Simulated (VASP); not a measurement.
TbHgB4, 6 atoms in the cell. It takes space group Immm (No. 71, orthorhombic). Conventional cell: a = 3.279 Å, b = 5.484 Å, c = 8.796 Å, α = 90.00°, β = 90.00°, γ = 90.00°. Tb (site symmetry mmm) has 12 B at 2.82 to 2.91 Å and 4 Hg at 3.19 Å and 2 Tb at 3.28 Å within 3.7 Å. B (site symmetry m) has 3 B at 1.81 to 2.03 Å within 2.4 Å. Within 3.5 Å of Hg (site symmetry mmm) lie 12 B at 2.68 to 3.03 Å and 4 Tb at 3.19 Å and 2 Hg at 3.28 Å. 

| Property | Result |
| --- | --- |
| Program | VASP 6.6.1 |
| Task | single point |
| Functional | PBE |
| Potentials or basis | VASP PAW PBE potentials, release 64 (Tb_3, B, Hg), 4f in core |
| Cutoff | 500 eV |
| k mesh | 12 × 12 × 12 |
| Occupations | gaussian, width 0.1 eV |
| Spin | no spin polarisation |
| Dipole correction | no |
| Further INCAR settings | ALGO = Normal; EDIFF = 1e-06; NBANDS = 26 |

Potentials or basis: VASP PAW PBE potentials, release 64 (Tb_3, B, Hg), 4f in core.

The run is started by

```console
$ cat potpaw_PBE.64/Tb_3/POTCAR potpaw_PBE.64/B/POTCAR potpaw_PBE.64/Hg/POTCAR > POTCAR
$ mpirun -np 1 vasp_std > vasp.out
```

Hardware: 1 thread of Intel(R) Xeon(R) Platinum 8488C (Sapphire Rapids), on a shared host.

**Question.** How long does it take, and how much memory?

**Answer.** It took 11 min on 1 thread of Intel(R) Xeon(R) Platinum 8488C (Sapphire Rapids) (shared host), peak memory 0.66 GiB. Counts: scf iterations 14, k points 280.
